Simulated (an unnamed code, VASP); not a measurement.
Two plane-wave programs on AgBr

INCAR

```
PREC = Accurate
ENCUT = 500
EDIFF = 1E-6
ISMEAR = 0
SIGMA = 0.01
LREAL = False
LASPH = True
NELM = 120
ALGO = Normal
ISIF = 2
LWAVE = False
LCHARG = True
GGA = PS
IVDW = 12
LELF = True
LVHAR = True
NBANDS = 16
GGA_COMPAT = False
```

Contents of KPOINTS:

```
regular mesh
0
Gamma
  6 6 6
```

Contents of POSCAR:

```
AgBr
1.0
    0.0000000000      2.8927333262      2.8927333262
    2.8927333262      0.0000000000      2.8927333262
    2.8927333262      2.8927333262      0.0000000000
Ag Br
1 1
Direct
    0.0000000000      0.0000000000      0.0000000000
    0.5000000000      0.5000000000      0.5000000000
```

Input for the unnamed code:

```yaml
crystal:
  lattice:
    - [0.0, 2.8927333262, 2.8927333262]
    - [2.8927333262, 0.0, 2.8927333262]
    - [2.8927333262, 2.8927333262, 0.0]
  atoms:
    - { symbol: Ag, position: [0.0, 0.0, 0.0] }
    - { symbol: Br, position: [0.5, 0.5, 0.5] }
kpoints:
  mp_grid: { grid: [6, 6, 6] }
hamiltonian:
  xc: pbesol
  dispersion: d3bj
scf:
  occupations: { method: fixed }
  n_extra_bands: 4
output:
  forces: true
  stress: true
  eigenvalues: true
```

Alike in both runs: task single point; functional PBEsol; dispersion D3(BJ); k mesh 6 × 6 × 6; no spin polarisation.

|  | VASP | unnamed code |
| --- | --- | --- |
| version | VASP 6.6.1 | unnamed code |
| potentials or method | VASP PAW PBE potentials, release 64 (Ag, Br) | plane waves |
| plane-wave cutoff (eV) | 500 | 420 |
| occupations | gaussian, width 0.01 eV | fixed |
| valence electrons in the cell | 18 | 26 |

```csv
,VASP,unnamed code,unnamed code less VASP
gap on the k mesh at the Fermi level (eV),0.51,0.51,0.000
pressure (GPa),-4.7,-4.7,+0.02
```

VASP's potentials were made for PBE, not for PBEsol. VASP's potentials hold 18 valence electrons a cell and the unnamed code's 26, so a difference there can come from the potentials and not from the codes.

Run times:

- unnamed code: 3 s of wall time on 4 threads (processor not recorded), started by `dft run input.yaml --threads 4 --pin off --max-ram 3686MiB --backend cpu --events-out ev --progress --plain --runs-dir out`.

Each time is that of a single run on a host shared with other jobs, which can slow it. A run may also have computed things that aren't shown. The unnamed code was a development build.
